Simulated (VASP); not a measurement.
# Mg33S31 (a cell with a defect) in VASP: a series of runs, part 2 of 3

VASP 6.6.1. The steps go on from the part before.

**3. Single point, PBEsol, collinear spin**

INCAR reads:

```
SYSTEM = Mg33S31
  PREC = Accurate
  ENCUT = 400
  EDIFF = 1E-6
  ISMEAR = -1
  SIGMA = 0.05
  LREAL = Auto
  LASPH = .TRUE.
  NELM = 200
  ALGO = Normal
  ISIF = 2
  LWAVE = .FALSE.
  LCHARG = .FALSE.
  ISPIN = 2
  MAGMOM = 0 0 0 0 0 0 0 0 0 0 0 0 0 0 0 0 0 0 0 0 0 0 0 0 0 0 0 0 0 0 0 0.286 0 0 0 0.286 0 0 0 0.286 0 0.286 0 0.286 0 0 0 0 0 0 0.286 0.286 0 0 0 0 0 0 0 0 0 0 0 0
  LORBIT = 11
  GGA = PS
  NELECT = 254.0
  ISYM = -1
  NBANDS = 168
  GGA_COMPAT = .FALSE.
```

KPOINTS reads:

```
explicit points
1
Reciprocal
  0.25000000   0.25000000   0.25000000 1
```

POSCAR reads:

```
Mg33S31
1.0
   10.3639610000      0.0000000000      0.0000000000
    0.0000000000     10.3639610000      0.0000000000
    0.0000000000      0.0000000000     10.3639610000
S Mg
31 33
Direct
    0.2498400000      0.9995330000      0.0000140000
    0.2497040000      0.9995250000      0.5003080000
    0.2498080000      0.4995970000      0.9992900000
    0.7497730000      0.9996690000      0.0002120000
    0.7497810000      0.9996180000      0.5003320000
    0.7497060000      0.4997090000      0.0000230000
    0.7503080000      0.4996570000      0.5003050000
    0.9981350000      0.2480450000      0.9990700000
    0.9895160000      0.2394210000      0.4990230000
    0.9990460000      0.7502310000      0.0004320000
    0.9971920000      0.7522340000      0.5004830000
    0.5005200000      0.2489610000      0.0003760000
    0.5022650000      0.2469500000      0.5005010000
    0.5012500000      0.7511870000      0.0015790000
    0.5098440000      0.7597740000      0.5016550000
    0.9980090000      0.9984430000      0.2486660000
    0.9991200000      0.9997640000      0.7509170000
    0.9891820000      0.4983620000      0.2398190000
    0.9973930000      0.4998130000      0.7527650000
    0.5003710000      0.9995750000      0.2497610000
    0.5013710000      0.0008290000      0.7519270000
    0.5023490000      0.4995590000      0.2479060000
    0.5101510000      0.5008690000      0.7606260000
    0.2485390000      0.2390450000      0.2398220000
    0.2497430000      0.2472620000      0.7527380000
    0.2494890000      0.7521500000      0.2479560000
    0.2510750000      0.7601850000      0.7607900000
    0.7485480000      0.2480520000      0.2487210000
    0.7497220000      0.2489380000      0.7509990000
    0.7496320000      0.7503800000      0.2496540000
    0.7509830000      0.7511990000      0.7518790000
    0.2508980000      0.4994390000      0.4979550000
    0.0002840000      0.9990300000      0.9996570000
    0.9965420000      0.9965710000      0.4996650000
    0.9964000000      0.4991460000      0.9969780000
    0.9929870000      0.4920910000      0.4927220000
    0.4995120000      0.0003100000      0.0010680000
    0.5032700000      0.0025870000      0.5009250000
    0.5030250000      0.5002370000      0.0034310000
    0.5083110000      0.5072090000      0.5087180000
    0.2494600000      0.2462950000      0.9969300000
    0.2421020000      0.2417770000      0.4928150000
    0.2501880000      0.7529790000      0.0035810000
    0.2570820000      0.7570770000      0.5087810000
    0.7493080000      0.2500490000      0.9997740000
    0.7467500000      0.2463580000      0.4998770000
    0.7503230000      0.7493570000      0.0009210000
    0.7527830000      0.7529700000      0.5008040000
    0.2493650000      0.9963680000      0.2467840000
    0.2504310000      0.0029900000      0.7535370000
    0.2415780000      0.4916240000      0.2408440000
    0.2573090000      0.5078380000      0.7559380000
    0.7491300000      0.9991220000      0.2506830000
    0.7505770000      0.0002970000      0.7499270000
    0.7464750000      0.4992160000      0.2467900000
    0.7531400000      0.5000850000      0.7534870000
    0.9997610000      0.2495170000      0.2502520000
    0.0011940000      0.2510070000      0.7476530000
    0.0008700000      0.7471230000      0.2515450000
    0.0022780000      0.7485580000      0.7491640000
    0.4972670000      0.2510750000      0.2517570000
    0.4986230000      0.2522200000      0.7493490000
    0.4981550000      0.7482440000      0.2530870000
    0.5000870000      0.7497980000      0.7505670000
```

Potentials or basis: VASP PAW PBE potentials, release 64 (S, Mg).

Launch:

```sh
$ cat potpaw_PBE.64/S/POTCAR potpaw_PBE.64/Mg/POTCAR > POTCAR
$ mpirun -np 1 vasp_std > vasp.out
```

OUTCAR:

```text
SYSTEM = Mg33S31
   PREC = Accurate
   ENCUT = 400
   EDIFF = 1E-6
   ISMEAR = -1
   LREAL = Auto
   LASPH = .TRUE.
   NELM = 200
   ISIF = 2
   ISPIN = 2
   LORBIT = 11
   GGA = PS
   NELECT = 254.0
   ISYM = -1

 ion  position               nearest neighbor table
   1  0.250  1.000  0.000-  50 2.55  43 2.56  41 2.56  49 2.56  33 2.59  37 2.59
   2  0.250  1.000  0.500-  42 2.51  44 2.52  34 2.62  50 2.62  49 2.63  38 2.63
   3  0.250  0.500  0.999-  51 2.51  52 2.52  39 2.62  41 2.63  43 2.63  35 2.63
   4  0.750  1.000  0.000-  37 2.59  54 2.59  47 2.59  45 2.59  53 2.60  33 2.60
   5  0.750  1.000  0.500-  38 2.56  48 2.56  46 2.56  34 2.56  54 2.59  53 2.59
   6  0.750  0.500  0.000-  56 2.56  39 2.56  35 2.56  55 2.56  47 2.59  45 2.59
[... 50 lines left out ...]
  45  0.749  0.250  1.000-  29 2.58  12 2.58   8 2.58  28 2.58   6 2.59   4 2.59  55 3.64  35 3.64
                            56 3.64  39 3.64
  46  0.747  0.246  0.500-   9 2.52  13 2.53   5 2.56  29 2.60  28 2.60   7 2.63  38 3.57  36 3.61
                            54 3.64  53 3.64  61 3.65  62 3.65
  47  0.750  0.749  0.001-  10 2.58  30 2.58  31 2.58  14 2.58   6 2.59   4 2.59  55 3.64  35 3.64
                            39 3.64  56 3.64
  48  0.753  0.753  0.501-  15 2.52  11 2.53   5 2.56  31 2.60  30 2.60   7 2.63  34 3.57  40 3.59
                            53 3.64  54 3.64  59 3.65  60 3.65
  49  0.249  0.996  0.247-  24 2.52  26 2.53   1 2.56  20 2.60  16 2.61   2 2.63  43 3.57  42 3.60
[... 571 lines left out ...]
    10.363961000  0.000000000  0.000000000     0.096488206  0.000000000  0.000000000
     0.000000000 10.363961000  0.000000000     0.000000000  0.096488206  0.000000000
     0.000000000  0.000000000 10.363961000     0.000000000  0.000000000  0.096488206

 POSITION                                       TOTAL-FORCE (eV/Angst)
 -----------------------------------------------------------------------------------
      2.58933     10.35912      0.00015        -0.001731      0.004083      0.006035
      2.58792     10.35904      5.18517         0.004565     -0.002432     -0.002632
      2.58900      5.17780     10.35660        -0.001049      0.002780     -0.012173
      7.77062     10.36053      0.00220         0.002926     -0.002757      0.003111
      7.77070     10.36000      5.18542         0.006780      0.000773      0.000032
      7.76992      5.17896      0.00024         0.002301     -0.001529      0.002335
[... 56 lines left out ...]
      5.16286      7.75477      2.62298         0.005093     -0.001237     -0.003200
      5.18288      7.77088      7.77885         0.002017      0.009498      0.009046
 -----------------------------------------------------------------------------------
    total drift:                                0.000501      0.001598      0.010986

  FREE ENERGIE OF THE ION-ELECTRON SYSTEM (eV)
  ---------------------------------------------------
  free  energy   TOTEN  =      -266.9986448569 eV

  energy  without entropy=     -266.9692966152  energy(sigma->0) =     -266.98397074

 total charge

# of ion       s       p       d       tot
------------------------------------------
    1        1.314   2.499   0.000   3.813
    2        1.310   2.494   0.000   3.804
    3        1.310   2.494   0.000   3.803
    4        1.310   2.489   0.000   3.800
    5        1.314   2.498   0.000   3.812
    6        1.314   2.498   0.000   3.812
[... 56 lines left out ...]
   63        0.143   0.133   0.041   0.317
   64        0.145   0.132   0.041   0.319
--------------------------------------------------
tot         45.853  81.642   1.333 128.828

 magnetization (x)

# of ion       s       p       d       tot
------------------------------------------
    1        0.000   0.009   0.000   0.009
    2       -0.000   0.000   0.000   0.000
    3       -0.000   0.000   0.000   0.000
    4       -0.000  -0.001   0.000  -0.001
    5        0.000   0.009   0.000   0.009
    6        0.000   0.009   0.000   0.009
[... 56 lines left out ...]
   63        0.000  -0.000   0.000   0.000
   64       -0.001  -0.000   0.000  -0.001
--------------------------------------------------
tot          0.238   0.349   0.019   0.605
```

OSZICAR:

```text
N       E                     dE             d eps       ncg     rms          rms(c)
DAV:   1     0.103835419741E+04    0.10384E+04   -0.86459E+04   680   0.103E+03
DAV:   2    -0.161936449013E+03   -0.12003E+04   -0.11519E+04   856   0.189E+02
DAV:   3    -0.276234391306E+03   -0.11430E+03   -0.11349E+03   800   0.621E+01
DAV:   4    -0.278730891338E+03   -0.24965E+01   -0.24854E+01   832   0.106E+01
DAV:   5    -0.278787783863E+03   -0.56893E-01   -0.56811E-01   808   0.165E+00    0.251E+01
DAV:   6    -0.268417035650E+03    0.10371E+02   -0.22370E+01   752   0.687E+00    0.190E+01
DAV:   7    -0.267062800499E+03    0.13542E+01   -0.63619E+00   808   0.377E+00    0.976E+00
DAV:   8    -0.266999305394E+03    0.63495E-01   -0.39290E-01   784   0.118E+00    0.249E+00
DAV:   9    -0.266998477329E+03    0.82807E-03   -0.25634E-02   792   0.315E-01    0.937E-01
DAV:  10    -0.266998657357E+03   -0.18003E-03   -0.75150E-03   776   0.146E-01    0.469E-01
DAV:  11    -0.266998608757E+03    0.48600E-04   -0.20488E-03   800   0.885E-02    0.177E-01
DAV:  12    -0.266998650395E+03   -0.41638E-04   -0.28417E-04   792   0.343E-02    0.784E-02
DAV:  13    -0.266998647746E+03    0.26495E-05   -0.34631E-05   840   0.128E-02    0.490E-02
DAV:  14    -0.266998641475E+03    0.62706E-05   -0.51366E-05   872   0.164E-02    0.307E-02
DAV:  15    -0.266998644864E+03   -0.33886E-05   -0.13812E-05   784   0.787E-03    0.208E-02
DAV:  16    -0.266998644857E+03    0.67557E-08   -0.18730E-06   448   0.292E-03
   1 F= -.26699864E+03 E0= -.26698397E+03  d E =-.293482E-01  mag=     1.9079
```

stdout:

```text
POSCAR found type information on POSCAR S Mg
 POSCAR found :  2 types and      64 ions
 scaLAPACK will be used
 -----------------------------------------------------------------------------
|                                                                             |
|                                                                             |
|     You enforced a specific xc type in the INCAR file but a different       |
|     I HOPE YOU KNOW WHAT YOU ARE DOING!                                     |
|                                                                             |
 -----------------------------------------------------------------------------

 LDA part: xc-table for (Slater+PW92), standard interpolation
 POSCAR, INCAR and KPOINTS ok, starting setup
 FFT: planning ... GRIDC
 FFT: planning ... GRID_SOFT
 FFT: planning ... GRID
 WAVECAR not read
 entering main loop
 the old and the new charge density differ
 old charge density:   252.00000 new  254.00000
    0.251E+01
```

Wall time 15 min (1 thread of Intel Xeon Platinum 8375C at 2.90GHz (Ice Lake), shared host); peak memory 1 GiB.

Results:

```
Free energy                                           : -266.9986 eV
Largest force                                         : 0.047 eV/Å
Net moment                                            : 1.91 μB per cell
Site moments                                          : S +0.01, +0.00, -0.00, +0.03 (each value once); Mg +0.10, +0.00, +0.03, +0.01, +0.04, -0.00 (each value once) μB
Valence electrons inside the program's atomic spheres : S 3.81, 3.80, 3.79 (each value once); Mg 0.52, 0.32, 0.33, 0.34, 0.35 (each value once)
```

Forces on the atoms (eV/Å):
```
S   -0.002  0.004  0.006
S    0.005 -0.002 -0.003
S   -0.001  0.003 -0.012
S    0.003 -0.003  0.003
S    0.007  0.001  0.000
S    0.002 -0.002  0.002
S    0.000 -0.002 -0.002
S    0.009  0.004 -0.002
S    0.009  0.007  0.002
S    0.003  0.005 -0.009
S    0.004 -0.010 -0.007
S   -0.003  0.003  0.001
S   -0.001  0.010 -0.002
S    0.001  0.001  0.003
S   -0.002 -0.008  0.003
S    0.011  0.000  0.001
S    0.005 -0.003  0.000
S    0.013  0.001  0.010
S    0.009 -0.007 -0.010
S    0.003  0.001 -0.002
S    0.003  0.000  0.001
S   -0.013  0.004  0.005
S   -0.007  0.004 -0.005
S    0.000  0.014  0.008
S    0.004  0.011 -0.008
S    0.005 -0.009  0.006
S   -0.004 -0.011 -0.008
S    0.001  0.003  0.004
S    0.010  0.007 -0.004
S   -0.001 -0.004  0.003
S    0.000  0.001  0.000
Mg   0.000  0.001  0.003
Mg  -0.012  0.008  0.005
Mg   0.006 -0.007 -0.001
Mg   0.008 -0.006 -0.003
Mg  -0.036  0.009  0.004
Mg   0.005 -0.010 -0.009
Mg  -0.015  0.010  0.002
Mg  -0.006  0.001  0.007
Mg   0.035 -0.005 -0.004
Mg  -0.012  0.003  0.000
Mg   0.002 -0.034  0.003
Mg   0.007 -0.010  0.001
Mg  -0.005  0.038 -0.003
Mg   0.001 -0.006  0.003
Mg  -0.015  0.003 -0.007
Mg  -0.007  0.004 -0.002
Mg   0.012 -0.004  0.003
Mg  -0.011 -0.004  0.008
Mg   0.002  0.000 -0.010
Mg   0.003  0.005 -0.032
Mg   0.000 -0.008  0.046
Mg   0.001  0.002 -0.008
Mg  -0.013 -0.006  0.006
Mg  -0.006 -0.005  0.006
Mg   0.002  0.005 -0.005
Mg  -0.012 -0.007 -0.012
Mg  -0.008  0.000  0.006
Mg   0.000 -0.003  0.008
Mg  -0.004  0.000 -0.001
Mg   0.000 -0.006  0.003
Mg  -0.002 -0.003 -0.010
Mg   0.005 -0.001 -0.003
Mg   0.002  0.009  0.009
```

Caveat: the cell carries a net charge on a neutralising background, which shifts energy and pressure; the PAW data sets were made with another functional, which shifts forces and pressure a little.

[end of part 2 of 3]
